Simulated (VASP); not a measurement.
# Al3Ru2 (P6_3/m) in VASP: notebook

Runs on Al3Ru2. Level: PBE. Tasks: single point.

Program: VASP 6.6.1. These are calculated values, not measurements. Logs are shortened: lines on timing, memory, paths and dates and some standing lists are left out, and cuts for length are marked.

### 1 The cell of the first run

It takes space group P6_3/m (No. 176, hexagonal). The conventional cell has a = 7.104 Å, b = 7.104 Å, c = 3.546 Å, α = 90.00°, β = 90.00°, γ = 120.00°. Within 3.4 Å of Al (site symmetry m) lie 5 Ru at 2.58 to 2.85 Å and 8 Al at 3.04 to 3.25 Å. Ru (site symmetry -3) has 2 Ru at 1.77 Å within 2.4 Å. Ru (site symmetry -6) has 9 Al at 2.58 to 2.85 Å within 3.4 Å.

The cell was built from a structure type or drawn by symmetry, and may not be a known phase.

### 2 Single point, PBE

The input, INCAR:

```
ALGO     = Fast           # electronic algorithm
EDIFF    = 1E-6           # SCF threshold, eV
ENCUT    = 520            # plane-wave cutoff, eV
GGA      = PE             # functional
ISIF     = 2              # what is computed and relaxed
ISMEAR   = 0              # smearing method
LASPH    = T              # aspherical terms in the spheres
LCHARG   = F              # write CHGCAR
LREAL    = F              # projectors in reciprocal space
LWAVE    = F              # write WAVECAR
NBANDS   = 48             # bands
NELM     = 80             # most SCF steps
PREC     = Accurate       # precision mode
SIGMA    = 0.1            # smearing width, eV
```

The input, KPOINTS:

```
k-points
0
Gamma
  3 3 6
```

The input, POSCAR:

```
Al3Ru2
1.0
    7.1044020700      0.0000000000      0.0000000000
   -3.5522010300      6.1525926700      0.0000000000
    0.0000000000      0.0000000000      3.5463370700
Al Ru
6 4
Direct
    0.3847000000      0.0915000000      0.2500000000
    0.2932000000      0.3847000000      0.7500000000
    0.9085000000      0.2932000000      0.2500000000
    0.6153000000      0.9085000000      0.7500000000
    0.7068000000      0.6153000000      0.2500000000
    0.0915000000      0.7068000000      0.7500000000
    0.0000000000      0.0000000000      0.0000000000
    0.0000000000      0.0000000000      0.5000000000
    0.3333333300      0.6666666700      0.2500000000
    0.6666666700      0.3333333300      0.7500000000
```

Potentials or basis: VASP PAW PBE potentials, release 64 (Al, Ru_pv).

Started as:

```sh
$ cat potpaw_PBE.64/Al/POTCAR potpaw_PBE.64/Ru_pv/POTCAR > POTCAR
$ mpirun -np 1 vasp_std > vasp.out
```

OUTCAR:

```text
EDIFF = 1E-6
   ENCUT = 520
   GGA = PE
   ISIF = 2
   ISMEAR = 0
   LASPH = T
   LREAL = F
   NELM = 80
   PREC = Accurate

 ion  position               nearest neighbor table
   1  0.385  0.092  0.250-  10 2.58  10 2.58   7 2.63   8 2.63   9 2.85   2 3.04   2 3.04   6 3.04
                             6 3.04   4 3.11   4 3.11   5 3.25   3 3.25
   2  0.293  0.385  0.750-   9 2.58   9 2.58   7 2.63   8 2.63  10 2.85   1 3.04   1 3.04   3 3.04
                             3 3.04   5 3.11   5 3.11   6 3.25   4 3.25
   3  0.908  0.293  0.250-  10 2.58  10 2.58   7 2.63   8 2.63   9 2.85   4 3.04   4 3.04   2 3.04
                             2 3.04   6 3.11   6 3.11   5 3.25   1 3.25
   4  0.615  0.908  0.750-   9 2.58   9 2.58   7 2.63   8 2.63  10 2.85   5 3.04   5 3.04   3 3.04
                             3 3.04   1 3.11   1 3.11   2 3.25   6 3.25
   5  0.707  0.615  0.250-  10 2.58  10 2.58   7 2.63   8 2.63   9 2.85   4 3.04   4 3.04   6 3.04
                             6 3.04   2 3.11   2 3.11   3 3.25   1 3.25
   6  0.092  0.707  0.750-   9 2.58   9 2.58   7 2.63   8 2.63  10 2.85   1 3.04   1 3.04   5 3.04
                             5 3.04   3 3.11   3 3.11   2 3.25   4 3.25
   7  0.000  0.000  0.000-   8 1.77   8 1.77   3 2.63   6 2.63   5 2.63   2 2.63   1 2.63   4 2.63

   8  0.000  0.000  0.500-   7 1.77   7 1.77   3 2.63   6 2.63   5 2.63   2 2.63   1 2.63   4 2.63

   9  0.333  0.667  0.250-   6 2.58   6 2.58   4 2.58   4 2.58   2 2.58   2 2.58   1 2.85   3 2.85
                             5 2.85
  10  0.667  0.333  0.750-   3 2.58   3 2.58   1 2.58   1 2.58   5 2.58   5 2.58   4 2.85   6 2.85
                             2 2.85

  LATTYP: Found a hexagonal cell.
 ALAT       =     7.1044020700
 C/A-ratio  =     0.4991746012

  Lattice vectors:

 A1 = (   7.1044020700,   0.0000000000,   0.0000000000)
 A2 = (  -3.5522010300,   6.1525926700,   0.0000000000)
 A3 = (   0.0000000000,   0.0000000000,   3.5463370700)

Analysis of symmetry for initial positions (statically):
=====================================================================
 Subroutine PRICEL returns:
 Original cell was already a primitive cell.

 Routine SETGRP: Setting up the symmetry group for a
 hexagonal supercell.

 Subroutine GETGRP returns: Found 12 space group operations
 (whereof  6 operations were pure point group operations)
 out of a pool of 24 trial point group operations.

The static configuration has the point symmetry S_6 .
 The point group associated with its full space group is C_6h.

Analysis of symmetry for dynamics (positions and initial velocities):
=====================================================================
 Subroutine PRICEL returns:
 Original cell was already a primitive cell.

 Routine SETGRP: Setting up the symmetry group for a
 hexagonal supercell.

 Subroutine GETGRP returns: Found 12 space group operations
 (whereof  6 operations were pure point group operations)
 out of a pool of 24 trial point group operations.

The dynamic configuration has the point symmetry S_6 .
 The point group associated with its full space group is C_6h.

 Subroutine INISYM returns: Found 12 space group operations
 (whereof  6 operations are pure point group operations),
 and found     1 'primitive' translations

----------------------------------------------------------------------------------------

                                     Primitive cell

  volume of cell :     155.0121

  direct lattice vectors                    reciprocal lattice vectors
     7.104402070  0.000000000  0.000000000     0.140757799  0.081266553  0.000000000
    -3.552201030  6.152592670  0.000000000     0.000000000  0.162533107  0.000000000
     0.000000000  0.000000000  3.546337070     0.000000000  0.000000000  0.281981092

  length of vectors
     7.104402070  7.104402066  3.546337070     0.162533106  0.162533107  0.281981092

  position of ions in fractional coordinates (direct lattice)
     0.384700000  0.091500000  0.250000000
     0.293200000  0.384700000  0.750000000
     0.908500000  0.293200000  0.250000000
     0.615300000  0.908500000  0.750000000
     0.706800000  0.615300000  0.250000000
     0.091500000  0.706800000  0.750000000
     0.000000000  0.000000000  0.000000000
     0.000000000  0.000000000  0.500000000
     0.333333330  0.666666670  0.250000000
     0.666666670  0.333333330  0.750000000

  ion indices of the primitive-cell ions
   primitive index   ion index
                 1           1
                 2           2
                 3           3
                 4           4
                 5           5
                 6           6
                 7           7
                 8           8
                 9           9
                10          10

----------------------------------------------------------------------------------------

 KPOINTS: k-points

Automatic generation of k-mesh.
 Grid dimensions read from file:
 generate k-points for:    3    3    6

 Generating k-lattice:

  Cartesian coordinates                     Fractional coordinates (reciprocal lattice)
     0.046919266  0.027088851  0.000000000     0.333333333  0.000000000  0.000000000
     0.000000000  0.054177702  0.000000000     0.000000000  0.333333333  0.000000000
     0.000000000  0.000000000  0.046996849     0.000000000  0.000000000  0.166666667

  Length of vectors
     0.054177702  0.054177702  0.046996849

  Shift w.r.t. Gamma in fractional coordinates (k-lattice)
     0.000000000  0.000000000  0.000000000

 Subroutine IBZKPT returns following result:
 ===========================================

 Found     12 irreducible k-points:

 Following reciprocal coordinates:
            Coordinates               Weight
  0.000000  0.000000  0.000000      1.000000
  0.333333  0.000000  0.000000      6.000000
  0.333333  0.333333  0.000000      2.000000
  0.000000  0.000000  0.166667      2.000000
  0.333333  0.000000  0.166667     12.000000
  0.333333  0.333333  0.166667      4.000000
  0.000000  0.000000  0.333333      2.000000
  0.333333  0.000000  0.333333     12.000000
  0.333333  0.333333  0.333333      4.000000
  0.000000  0.000000  0.500000      1.000000
  0.333333  0.000000  0.500000      6.000000
  0.333333  0.333333  0.500000      2.000000
   k-points           NKPTS =     12   k-points in BZ     NKDIM =     12   number of bands    NBANDS=     48
   number of dos      NEDOS =    301   number of ions     NIONS =     10
   total plane-waves  NPLWV =  81648
   dimension x,y,z NGX =    54 NGY =   54 NGZ =   28
   dimension x,y,z NGXF=   108 NGYF=  108 NGZF=   56
   ions per type =               6   4
   NGX,Y,Z   is equivalent  to a cutoff of  12.64, 12.64, 13.13 a.u.
   NGXF,Y,Z  is equivalent  to a cutoff of  25.27, 25.27, 26.25 a.u.
 SYSTEM =  unknown system
   PREC   = accura    normal or accurate (medium, high low for compatibility)
   ISTART =      0    job   : 0-new  1-cont  2-samecut
   ICHARG =      2    charge: 1-file 2-atom 10-const
   ISPIN  =      1    spin polarized calculation?
   LNONCOLLINEAR =      F non collinear calculations
   LSORBIT =      F    spin-orbit coupling
   LASPH  =      T    aspherical Exc in radial PAW
   ENCUT  =  520.0 eV  38.22 Ry    6.18 a.u.  13.21 13.21  6.59*2*pi/ulx,y,z
   NELM   =     80;   NELMIN=  2; NELMDL= -5     # of ELM steps
   EDIFF  = 0.1E-05   stopping-criterion for ELM
   LREAL  =      F    real-space projection
   EDIFFG = 0.1E-04   stopping-criterion for IOM
   NSW    =      0    number of steps for IOM
   IBRION =     -1    ionic relax: 0-MD 1-quasi-New 2-CG
   NFREE  =      0    steps in history (QN), initial steepest desc. (CG)
   ISIF   =      2    stress and relaxation
   ISYM   =      2    0-nonsym 1-usesym 2-fastsym
   POTIM  = 0.5000    time-step for ionic-motion
   TEBEG  =    0.0;   TEEND  =   0.0 temperature during run
   PSTRESS=    0.0 pullay stress
   NELECT =      74.0000    total number of electrons
   NUPDOWN=      -1.0000    fix difference up-down
   EMIN   =  10.00;   EMAX   =-10.00  energy-range for DOS
   EFERMI =   0.00;   METHOD = LEGACY
   ISMEAR =     0;   SIGMA  =   0.10  broadening in eV -4-tet -1-fermi 0-gaus
   EFERMI_NEDOS =   21; number of points for ismear=-14 and -15
   IALGO  =     68    algorithm
   IMIX   =      4    mixing-type and parameters
     AMIX     =   0.40;   BMIX     =  1.00
     AMIX_MAG =   1.60;   BMIX_MAG =  1.00
  volume/ion in A,a.u.               =      15.50       104.61
  Fermi-wavevector in a.u.,A,eV,Ry     =   1.279470  2.417848 22.273335  1.637044
  Thomas-Fermi vector in A             =   2.411954
   LORBIT       =      0    0 simple, 1 ext, 2 COOP (PROOUT), +10 PAW based schemes
   GGA     = PE    functional components
   LHFCALC =     F    Hartree Fock is set to
   AEXX    =    0.0000 exact exchange contribution
   IVDW    =     0    specifies the selected vdW correction
   LEPSILON=     F    determine dielectric tensor
   LRPA    =     F    only Hartree local field effects (RPA)
 non-spin polarized calculation
 RMM-DIIS sequential band-by-band and
 Gauss-broadening in eV      SIGMA  =   0.10
  energy-cutoff  :      520.00
  volume of cell :      155.01
 maximum number of plane-waves:      4226
 NGX is ok and might be reduce to    54
   NGX = 27   NGY = 27   NGZ = 13

 number of electron      74.0000023 magnetization

 Free energy of the ion-electron system (eV)
  ---------------------------------------------------
  ext. energy  EPLUGINS =         0.00000000
  ---------------------------------------------------
  free energy    TOTEN  =       -48.02540182 eV

  energy without entropy =      -47.98545677  energy(sigma->0) =      -48.00542929

 E-fermi :   9.2104     XC(G=0): -11.3872

 val. band max:        9.2029775810   @ k =   0.3333   0.3333   0.0000
 cond. band min:       9.2711745926   @ k =   0.3333   0.0000   0.3333
 fundamental gap:      0.0681970116
 Fermi energy:         9.2104336269

 k-point     1 :       0.0000    0.0000    0.0000
  band No.  band energies     occupation
      1     -42.6182      2.00000
      2     -35.2186      2.00000
      3     -35.2186      2.00000
      4     -32.9380      2.00000
      5     -32.9380      2.00000
      6     -32.8060      2.00000
[... 40 lines left out ...]
     47      15.2914      0.00000
     48      15.2961      0.00000

 k-point     2 :       0.3333    0.0000    0.0000
  band No.  band energies     occupation
      1     -42.6183      2.00000
      2     -35.2186      2.00000
      3     -35.2186      2.00000
      4     -32.9380      2.00000
      5     -32.9380      2.00000
      6     -32.8059      2.00000
[... 40 lines left out ...]
     47      15.0512      0.00000
     48      15.2884      0.00000

 k-point     3 :       0.3333    0.3333    0.0000
  band No.  band energies     occupation
      1     -42.6183      2.00000
      2     -35.2186      2.00000
      3     -35.2186      2.00000
      4     -32.9380      2.00000
      5     -32.9380      2.00000
      6     -32.8057      2.00000
[... 448 lines left out ...]
     47      13.2068      0.00000
     48      13.2068      0.00000

 k-point    12 :       0.3333    0.3333    0.5000
  band No.  band energies     occupation
      1     -36.9761      2.00000
      2     -36.9761      2.00000
      3     -34.1579      2.00000
      4     -34.1579      2.00000
      5     -34.1579      2.00000
      6     -34.1579      2.00000
[... 40 lines left out ...]
     47      13.8731      0.00000
     48      13.8774      0.00000

------------------------ aborting loop because EDIFF is reached ----------------------------------------

  FORCE on cell =-STRESS in cart. coord.  units (eV):
  Direction    XX          YY          ZZ          XY          YZ          ZX
  --------------------------------------------------------------------------------------
  -------------------------------------------------------------------------------------
  Total        1.1347141      1.1347141     99.9531979      0.0000001      0.0000000      0.0000000
  in kB       11.7281988     11.7281987   1033.0981132      0.0000006      0.0000000      0.0000000
  external PRESSURE =     352.1848369 kB  Pullay stress =       0.0000000 kB

 VOLUME and BASIS-vectors are now :
 -----------------------------------------------------------------------------
  energy-cutoff  :      520.00
  volume of cell :      155.01
      direct lattice vectors                 reciprocal lattice vectors
     7.104402070  0.000000000  0.000000000     0.140757799  0.081266553  0.000000000
    -3.552201030  6.152592670  0.000000000     0.000000000  0.162533107  0.000000000
     0.000000000  0.000000000  3.546337070     0.000000000  0.000000000  0.281981092

 POSITION                                       TOTAL-FORCE (eV/Angst)
 -----------------------------------------------------------------------------------
      2.40804      0.56296      0.88658         1.300399     -0.394523      0.000000
      0.71648      2.36690      2.65975         0.991867      0.928917     -0.000000
      5.41284      1.80394      0.88658        -0.308532      1.323441     -0.000000
      1.14416      5.58963      2.65975        -1.300399      0.394523      0.000000
      2.83572      3.78569      0.88658        -0.991867     -0.928917     -0.000000
     -1.86064      4.34865      2.65975         0.308532     -1.323441      0.000000
      0.00000      0.00000      0.00000        -0.000000     -0.000000     -0.000000
      0.00000      0.00000      1.77317        -0.000000     -0.000000     -0.000000
     -0.00000      4.10173      0.88658        -0.000000     -0.000000     -0.000000
      3.55220      2.05086      2.65975        -0.000000     -0.000000     -0.000000
 -----------------------------------------------------------------------------------
    total drift:                                0.000000     -0.000000     -0.000000

  FREE ENERGIE OF THE ION-ELECTRON SYSTEM (eV)
  ---------------------------------------------------
  free  energy   TOTEN  =       -48.0254018153 eV

  energy  without entropy=      -47.9854567728  energy(sigma->0) =      -48.00542929
```

It took 67 s on 1 thread of Intel Xeon 6975P-C (Granite Rapids), shared host; peak memory 0.3 GiB.

What came out:

| Property | Result |
| --- | --- |
| Free energy | -48.0254 eV |
| Pressure | 35.2 GPa |
| Largest force | 1.359 eV/Å |
| Band gap on the k mesh | zero (bands 37 and 38 overlap by 1.69 eV) |

Forces in eV/Å, atoms in the order of the input:
```
Al   1.300 -0.395  0.000
Al   0.992  0.929  0.000
Al  -0.309  1.323  0.000
Al  -1.300  0.395  0.000
Al  -0.992 -0.929  0.000
Al   0.309 -1.323  0.000
Ru   0.000  0.000  0.000
Ru   0.000  0.000  0.000
Ru   0.000  0.000  0.000
Ru   0.000  0.000  0.000
```

Caveat: atoms lie so close that the PAW spheres overlap strongly, which falsifies energies and pressures; the cell stands under pressure; forces of over 1 eV/Å act on the atoms, so gaps and moduli don't describe the material at rest.

### 3 Single point, PBE

This run uses another cell than the first one, of 16.07 Å³/atom.

The input, INCAR:

```
SYSTEM = Al3Ru2
ALGO     = Normal         ! electronic algorithm
EDIFF    = 1E-6           ! SCF threshold, eV
ENCUT    = 520            ! plane-wave cutoff, eV
GGA      = PE             ! functional
ISIF     = 2              ! what is computed and relaxed
ISMEAR   = 0              ! smearing method
LASPH    = .True.         ! aspherical terms in the spheres
LCHARG   = .False.        ! write CHGCAR
LREAL    = .False.        ! projectors in reciprocal space
LWAVE    = .False.        ! write WAVECAR
NBANDS   = 48             ! bands
NELM     = 80             ! most SCF steps
PREC     = Accurate       ! precision mode
SIGMA    = 0.1            ! smearing width, eV
```

The input, KPOINTS:

```
k-points
0
Gamma
  3 3 6
  0 0 0
```

The input, POSCAR:

```
Al3Ru2
1.0
    6.4537286613     -0.0000000026      0.0000000000
   -3.2268643284      5.5890929711      0.0000000000
    0.0000000000      0.0000000000      4.4564055536
Al Ru
6 4
Direct
    0.4108317292      0.0860474870      0.2500000000
    0.3247842422      0.4108317292      0.7500000000
    0.9139525130      0.3247842422      0.2500000000
    0.5891682708      0.9139525130      0.7500000000
    0.6752157578      0.5891682708      0.2500000000
    0.0860474870      0.6752157578      0.7500000000
    0.0000000000      0.0000000000      0.0000000000
    0.0000000000      0.0000000000      0.5000000000
    0.3333333333      0.6666666667      0.2500000000
    0.6666666667      0.3333333333      0.7500000000
```

Potentials or basis: VASP PAW PBE potentials, release 64 (Al, Ru_pv).

Started as:

```sh
$ cat potpaw_PBE.64/Al/POTCAR potpaw_PBE.64/Ru_pv/POTCAR > POTCAR
$ mpirun -np 1 vasp_std > vasp.out
```

Wall time 44 s (1 thread of Intel Xeon 6975P-C (Granite Rapids), shared host); peak memory 0.29 GiB.

Results (log left out):

```
Free energy            : -59.8848 eV
Pressure               : -0.1 GPa
Largest force          : 0.007 eV/Å
Band gap on the k mesh : zero (bands 37 and 38 overlap by 1.59 eV)
```

Forces on the atoms (eV/Å):
```
Al  -0.007  0.004  0.000
Al  -0.006 -0.004  0.000
Al   0.000 -0.007  0.000
Al   0.007 -0.004  0.000
Al   0.006  0.004  0.000
Al   0.000  0.007  0.000
Ru   0.000  0.000  0.000
Ru   0.000  0.000  0.000
Ru   0.000  0.000  0.000
Ru   0.000  0.000  0.000
```

Stress tensor (GPa, compression positive):
```
-0.25  0.00  0.00
 0.00 -0.25  0.00
 0.00  0.00  0.30
```

Levels at points of the mesh, in eV from the Fermi level:
```csv
k point,band 34,band 35,band 36,band 37,band 38,band 39,band 40,band 41
"(0.00, 0.00, 0.00)",-0.60,-0.60,-0.37,-0.37,1.23,1.49,1.69,1.69
"(0.00, 0.00, 0.50)",-1.25,-1.25,-1.25,-0.84,-0.84,-0.39,-0.39,-0.39
```

Caveat: the k points lie up to 0.37 Å⁻¹ apart, too coarse for converged energies and pressures of a metal.
